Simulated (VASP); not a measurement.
# SnO2 (P4_2/mnm) in VASP: a series of runs

Runs on SnO2. Level: LDA. Tasks: single point.

Everything below comes from runs of VASP 6.6.1. Logs are shortened: lines on timing, memory, paths and dates and some standing lists are left out, and cuts for length are marked.

## 1. The cell of the first run

It takes space group P4_2/mnm (No. 136, tetragonal). The conventional cell has a = 4.720 Å, b = 4.720 Å, c = 3.189 Å, α = 90.00°, β = 90.00°, γ = 90.00°. Within 2.7 Å of Sn (site symmetry mmm) lie 6 O at 2.04 to 2.05 Å. O (site symmetry m2m) has 3 Sn at 2.04 to 2.05 Å and 1 O at 2.59 Å within 2.7 Å.

## 2. Single point, LDA

Contents of INCAR:

```
SYSTEM = SnO2
PREC = Accurate ; ENCUT = 600
EDIFF = 1E-6 ; ISMEAR = 0
SIGMA = 0.02 ; LREAL = .FALSE.
LASPH = .TRUE. ; NELM = 120
ALGO = Normal ; ISIF = 2
LWAVE = .FALSE. ; LCHARG = .FALSE.
GGA = CA ; NBANDS = 35
GGA_COMPAT = .FALSE.
```

Contents of KPOINTS:

```
Automatic mesh
0
G
  6 6 8
  0 0 0
```

Contents of POSCAR:

```
SnO2
1.0
    4.7201652247      0.0000000000      0.0000000000
    0.0000000000      4.7201652247      0.0000000000
    0.0000000000      0.0000000000      3.1887582851
Sn O
2 4
Direct
    0.0000000000      0.0000000000      0.0000000000
    0.5000000000      0.5000000000      0.5000000000
    0.3060745368      0.3060745368      0.0000000000
    0.6939254632      0.6939254632      0.0000000000
    0.1939254632      0.8060745368      0.5000000000
    0.8060745368      0.1939254632      0.5000000000
```

Potentials or basis: VASP PAW LDA potentials, release 64 (Sn_d, O).

The run is started by

```
$ cat potpaw_LDA.64/Sn_d/POTCAR potpaw_LDA.64/O/POTCAR > POTCAR
$ mpirun -np 1 vasp_std > vasp.out
```

OUTCAR:

```text
SYSTEM = SnO2
   PREC = Accurate
   ENCUT = 600
   EDIFF = 1E-6
   ISMEAR = 0
   LREAL = .FALSE.
   LASPH = .TRUE.
   NELM = 120
   ISIF = 2
   GGA = CA

 ion  position               nearest neighbor table
   1  0.000  0.000  0.000-   3 2.04   4 2.04   5 2.05   6 2.05   5 2.05   6 2.05   2 3.70   2 3.70
                             2 3.70   2 3.70   2 3.70   2 3.70   2 3.70   2 3.70
   2  0.500  0.500  0.500-   5 2.04   6 2.04   3 2.05   4 2.05   3 2.05   4 2.05   1 3.70   1 3.70
                             1 3.70   1 3.70   1 3.70   1 3.70   1 3.70   1 3.70
   3  0.306  0.306  0.000-   1 2.04   2 2.05   2 2.05
   4  0.694  0.694  0.000-   1 2.04   2 2.05   2 2.05
   5  0.194  0.806  0.500-   2 2.04   1 2.05   1 2.05
   6  0.806  0.194  0.500-   2 2.04   1 2.05   1 2.05

  LATTYP: Found a simple tetragonal cell.
 ALAT       =     4.7201652247
 C/A-ratio  =     0.6755607343

  Lattice vectors:

 A1 = (   4.7201652247,   0.0000000000,   0.0000000000)
 A2 = (   0.0000000000,   4.7201652247,   0.0000000000)
 A3 = (   0.0000000000,   0.0000000000,   3.1887582851)

Analysis of symmetry for initial positions (statically):
=====================================================================
 Subroutine PRICEL returns:
 Original cell was already a primitive cell.

 Routine SETGRP: Setting up the symmetry group for a
 simple tetragonal supercell.

 Subroutine GETGRP returns: Found 16 space group operations
 (whereof  8 operations were pure point group operations)
 out of a pool of 16 trial point group operations.

The static configuration has the point symmetry D_2h.
 The point group associated with its full space group is D_4h.

Analysis of symmetry for dynamics (positions and initial velocities):
=====================================================================
 Subroutine PRICEL returns:
 Original cell was already a primitive cell.

 Routine SETGRP: Setting up the symmetry group for a
 simple tetragonal supercell.

 Subroutine GETGRP returns: Found 16 space group operations
 (whereof  8 operations were pure point group operations)
 out of a pool of 16 trial point group operations.

The dynamic configuration has the point symmetry D_2h.
 The point group associated with its full space group is D_4h.

 Subroutine INISYM returns: Found 16 space group operations
 (whereof  8 operations are pure point group operations),
 and found     1 'primitive' translations

----------------------------------------------------------------------------------------

                                     Primitive cell

  volume of cell :      71.0454

  direct lattice vectors                    reciprocal lattice vectors
     4.720165225  0.000000000  0.000000000     0.211856991  0.000000000  0.000000000
     0.000000000  4.720165225  0.000000000     0.000000000  0.211856991  0.000000000
     0.000000000  0.000000000  3.188758285     0.000000000  0.000000000  0.313601694

  length of vectors
     4.720165225  4.720165225  3.188758285     0.211856991  0.211856991  0.313601694

  position of ions in fractional coordinates (direct lattice)
     0.000000000  0.000000000  0.000000000
     0.500000000  0.500000000  0.500000000
     0.306074537  0.306074537  0.000000000
     0.693925463  0.693925463  0.000000000
     0.193925463  0.806074537  0.500000000
     0.806074537  0.193925463  0.500000000

  ion indices of the primitive-cell ions
   primitive index   ion index
                 1           1
                 2           2
                 3           3
                 4           4
                 5           5
                 6           6

----------------------------------------------------------------------------------------

 KPOINTS: Automatic mesh

Automatic generation of k-mesh.
 Grid dimensions read from file:
 generate k-points for:    6    6    8

 Generating k-lattice:

  Cartesian coordinates                     Fractional coordinates (reciprocal lattice)
     0.035309498  0.000000000  0.000000000     0.166666667  0.000000000  0.000000000
     0.000000000  0.035309498  0.000000000     0.000000000  0.166666667  0.000000000
     0.000000000  0.000000000  0.039200212     0.000000000  0.000000000  0.125000000

  Length of vectors
     0.035309498  0.035309498  0.039200212

  Shift w.r.t. Gamma in fractional coordinates (k-lattice)
     0.000000000  0.000000000  0.000000000

 Subroutine IBZKPT returns following result:
 ===========================================

 Found     50 irreducible k-points:

 Following reciprocal coordinates:
            Coordinates               Weight
  0.000000  0.000000  0.000000      1.000000
  0.166667  0.000000  0.000000      4.000000
  0.333333  0.000000  0.000000      4.000000
  0.500000  0.000000  0.000000      2.000000
  0.166667  0.166667  0.000000      4.000000
  0.333333  0.166667  0.000000      8.000000
[... 16 lines left out ...]
  0.333333  0.000000  0.250000      8.000000
  0.500000  0.000000  0.250000      4.000000
 [... further k-points ...]
   k-points           NKPTS =     50   k-points in BZ     NKDIM =     50   number of bands    NBANDS=     35
   number of dos      NEDOS =    301   number of ions     NIONS =      6
   total plane-waves  NPLWV =  44800
   dimension x,y,z NGX =    40 NGY =   40 NGZ =   28
   dimension x,y,z NGXF=    80 NGYF=   80 NGZF=   56
   ions per type =               2   4
   NGX,Y,Z   is equivalent  to a cutoff of  14.09, 14.09, 14.60 a.u.
   NGXF,Y,Z  is equivalent  to a cutoff of  28.18, 28.18, 29.20 a.u.
 SYSTEM =  SnO2
   PREC   = accura    normal or accurate (medium, high low for compatibility)
   ISTART =      0    job   : 0-new  1-cont  2-samecut
   ICHARG =      2    charge: 1-file 2-atom 10-const
   ISPIN  =      1    spin polarized calculation?
   LNONCOLLINEAR =      F non collinear calculations
   LSORBIT =      F    spin-orbit coupling
   LASPH  =      T    aspherical Exc in radial PAW
   ENCUT  =  600.0 eV  44.10 Ry    6.64 a.u.   9.43  9.43  6.37*2*pi/ulx,y,z
   NELM   =    120;   NELMIN=  2; NELMDL= -5     # of ELM steps
   EDIFF  = 0.1E-05   stopping-criterion for ELM
   LREAL  =      F    real-space projection
   EDIFFG = 0.1E-04   stopping-criterion for IOM
   NSW    =      0    number of steps for IOM
   IBRION =     -1    ionic relax: 0-MD 1-quasi-New 2-CG
   NFREE  =      0    steps in history (QN), initial steepest desc. (CG)
   ISIF   =      2    stress and relaxation
   ISYM   =      2    0-nonsym 1-usesym 2-fastsym
   POTIM  = 0.5000    time-step for ionic-motion
   TEBEG  =    0.0;   TEEND  =   0.0 temperature during run
   PSTRESS=    0.0 pullay stress
   NELECT =      52.0000    total number of electrons
   NUPDOWN=      -1.0000    fix difference up-down
   EMIN   =  10.00;   EMAX   =-10.00  energy-range for DOS
   EFERMI =   0.00;   METHOD = LEGACY
   ISMEAR =     0;   SIGMA  =   0.02  broadening in eV -4-tet -1-fermi 0-gaus
   EFERMI_NEDOS =   21; number of points for ismear=-14 and -15
   IALGO  =     38    algorithm
   IMIX   =      4    mixing-type and parameters
     AMIX     =   0.40;   BMIX     =  1.00
     AMIX_MAG =   1.60;   BMIX_MAG =  1.00
  volume/ion in A,a.u.               =      11.84        79.91
  Fermi-wavevector in a.u.,A,eV,Ry     =   1.475358  2.788021 29.615527  2.176680
  Thomas-Fermi vector in A             =   2.590017
   LORBIT       =      0    0 simple, 1 ext, 2 COOP (PROOUT), +10 PAW based schemes
   GGA     = CA    functional components
   LHFCALC =     F    Hartree Fock is set to
   AEXX    =    0.0000 exact exchange contribution
   IVDW    =     0    specifies the selected vdW correction
   LEPSILON=     F    determine dielectric tensor
   LRPA    =     F    only Hartree local field effects (RPA)
 non-spin polarized calculation
 Gauss-broadening in eV      SIGMA  =   0.02
  energy-cutoff  :      600.00
  volume of cell :       71.05
 maximum number of plane-waves:      2401
 NGX is ok and might be reduce to    40
   NGX = 19   NGY = 19   NGZ = 13

 number of electron      51.9999992 magnetization

 Free energy of the ion-electron system (eV)
  ---------------------------------------------------
  ext. energy  EPLUGINS =         0.00000000
  ---------------------------------------------------
  free energy    TOTEN  =       -42.28958470 eV

  energy without entropy =      -42.28958470  energy(sigma->0) =      -42.28958470

 E-fermi :   6.0385     XC(G=0): -11.8384

 val. band max:        5.9493157844   @ k =   0.0000   0.0000   0.0000
 cond. band min:       7.1637630699   @ k =   0.0000   0.0000   0.0000
 fundamental gap:      1.2144472855
 Fermi energy:         6.0385443419

 k-point     1 :       0.0000    0.0000    0.0000
  band No.  band energies     occupation
      1     -15.0698      2.00000
      2     -14.2866      2.00000
      3     -14.0090      2.00000
      4     -13.9899      2.00000
      5     -13.9899      2.00000
      6     -13.9121      2.00000
[... 27 lines left out ...]
     34      17.9364      0.00000
     35      18.3416      0.00000

 k-point     2 :       0.1667    0.0000    0.0000
  band No.  band energies     occupation
      1     -15.0267      2.00000
      2     -14.3356      2.00000
      3     -14.0086      2.00000
      4     -13.9879      2.00000
      5     -13.9878      2.00000
      6     -13.9477      2.00000
[... 27 lines left out ...]
     34      17.9206      0.00000
     35      18.2969      0.00000

 k-point     3 :       0.3333    0.0000    0.0000
  band No.  band energies     occupation
      1     -14.9017      2.00000
      2     -14.4953      2.00000
      3     -14.0076      2.00000
      4     -13.9903      2.00000
      5     -13.9836      2.00000
      6     -13.9834      2.00000
[... 27 lines left out ...]
     34      17.9748      0.00000
     35      18.2361      0.00000
[... 723 lines left out ...]
 k-point    23 :       0.3333    0.0000    0.2500
  band No.  band energies     occupation
      1     -14.7846      2.00000
      2     -14.6344      2.00000
      3     -14.2921      2.00000
      4     -14.0704      2.00000
      5     -13.8920      2.00000
      6     -13.8848      2.00000
[... 27 lines left out ...]
     34      17.9480      0.00000
     35      18.1843      0.00000

 k-point    24 :       0.5000    0.0000    0.2500
  band No.  band energies     occupation
      1     -14.7313      2.00000
      2     -14.7313      2.00000
      3     -14.1675      2.00000
      4     -14.1675      2.00000
      5     -13.8864      2.00000
      6     -13.8864      2.00000
[... 27 lines left out ...]
     34      18.1515      0.00000
     35      18.3374      0.00000

 [... further k-points ...]
[... 5 lines left out ...]
  --------------------------------------------------------------------------------------
  -------------------------------------------------------------------------------------
  Total        0.4465415      0.4465415      0.6860079     -0.0000000      0.0000000      0.0000000
  in kB       10.0701607     10.0701607     15.4704759     -0.0000000      0.0000000      0.0000000
  external PRESSURE =      11.8702658 kB  Pullay stress =       0.0000000 kB

 VOLUME and BASIS-vectors are now :
 -----------------------------------------------------------------------------
  energy-cutoff  :      600.00
  volume of cell :       71.05
      direct lattice vectors                 reciprocal lattice vectors
     4.720165225  0.000000000  0.000000000     0.211856991  0.000000000  0.000000000
     0.000000000  4.720165225  0.000000000     0.000000000  0.211856991  0.000000000
     0.000000000  0.000000000  3.188758285     0.000000000  0.000000000  0.313601694

 POSITION                                       TOTAL-FORCE (eV/Angst)
 -----------------------------------------------------------------------------------
      0.00000      0.00000      0.00000         0.000000      0.000000      0.000000
      2.36008      2.36008      1.59438         0.000000      0.000000      0.000000
      1.44472      1.44472      0.00000        -0.018602     -0.018602      0.000000
      3.27544      3.27544      0.00000         0.018602      0.018602     -0.000000
      0.91536      3.80480      1.59438         0.018602     -0.018602      0.000000
      3.80480      0.91536      1.59438        -0.018602      0.018602     -0.000000
 -----------------------------------------------------------------------------------
    total drift:                               -0.000000      0.000000     -0.000000

  FREE ENERGIE OF THE ION-ELECTRON SYSTEM (eV)
  ---------------------------------------------------
  free  energy   TOTEN  =       -42.2895847009 eV

  energy  without entropy=      -42.2895847009  energy(sigma->0) =      -42.28958470
```

Wall time 3.7 min (1 thread of Intel Xeon Platinum 8259CL at 2.50GHz (Skylake/Cascade Lake), shared host); peak memory 0.24 GiB.

What came out:

* Free energy: -42.2896 eV
* Pressure: 1.2 GPa
* Largest force: 0.026 eV/Å
* Band gap on the k mesh: 1.21 eV

Forces in eV/Å, atoms in the order of the input:
```
Sn   0.000  0.000  0.000
Sn   0.000  0.000  0.000
O   -0.019 -0.019  0.000
O    0.019  0.019  0.000
O    0.019 -0.019  0.000
O   -0.019  0.019  0.000
```

Stress tensor (GPa, compression positive):
```
1.01 0.00 0.00
0.00 1.01 0.00
0.00 0.00 1.55
```

Caveat: spin-orbit coupling is left out, which moves the levels of the heavy elements.

## 3. Single point, LDA

Contents of INCAR:

```
SYSTEM = SnO2
PREC = Accurate
ENCUT = 600
EDIFF = 1E-6
ISMEAR = 0
SIGMA = 0.02
LREAL = .False.
LASPH = .True.
NELM = 120
ALGO = Normal
ISIF = 2
LWAVE = .False.
LCHARG = .True.
LELF = .True.
LVHAR = .True.
NBANDS = 35
GGA_COMPAT = .False.
```

Contents of KPOINTS:

```
Automatic mesh
0
Gamma
  6 6 8
  0 0 0
```

POSCAR is that of step 2.

Potentials or basis: VASP PAW LDA potentials, release 64 (Sn_d, O).

The run is started by

```
$ cat potpaw_LDA.64/Sn_d/POTCAR potpaw_LDA.64/O/POTCAR > POTCAR
$ mpirun -np 1 vasp_std > vasp.out
```

It took 4.5 min on 1 thread of Intel Xeon Platinum 8259CL at 2.50GHz (Skylake/Cascade Lake), shared host; peak memory 0.24 GiB.

Results (log left out):

* Free energy: -42.2896 eV
* Pressure: 1.2 GPa
* Largest force: 0.026 eV/Å
* Band gap on the k mesh: 1.21 eV

Forces in eV/Å, atoms in the order of the input:
```
Sn   0.000  0.000  0.000
Sn   0.000  0.000  0.000
O   -0.019 -0.019  0.000
O    0.019  0.019  0.000
O    0.019 -0.019  0.000
O   -0.019  0.019  0.000
```

Stress tensor (GPa, compression positive):
```
1.01 0.00 0.00
0.00 1.01 0.00
0.00 0.00 1.55
```

Levels at points of the mesh, in eV from the valence-band top:
| k point | band 24 | band 25 | band 26 | band 27 | band 28 | band 29 |
| --- | --- | --- | --- | --- | --- | --- |
| (0.00, 0.00, 0.00) | -0.81 | -0.81 | 0.00 | 1.21 | 5.98 | 6.09 |
| (0.50, 0.00, 0.00) | -1.24 | -0.65 | -0.65 | 4.37 | 4.37 | 6.84 |
| (0.50, 0.50, 0.00) | -1.36 | -0.92 | -0.92 | 4.76 | 4.76 | 7.34 |
| (0.00, 0.00, 0.50) | -1.74 | -1.29 | -1.29 | 6.09 | 6.09 | 9.55 |
| (0.50, 0.00, 0.50) | -1.14 | -0.72 | -0.72 | 6.38 | 6.38 | 7.92 |
| (0.50, 0.50, 0.50) | -0.99 | -0.85 | -0.85 | 4.74 | 4.74 | 8.65 |

Caveat: spin-orbit coupling is left out, which moves the levels of the heavy elements.
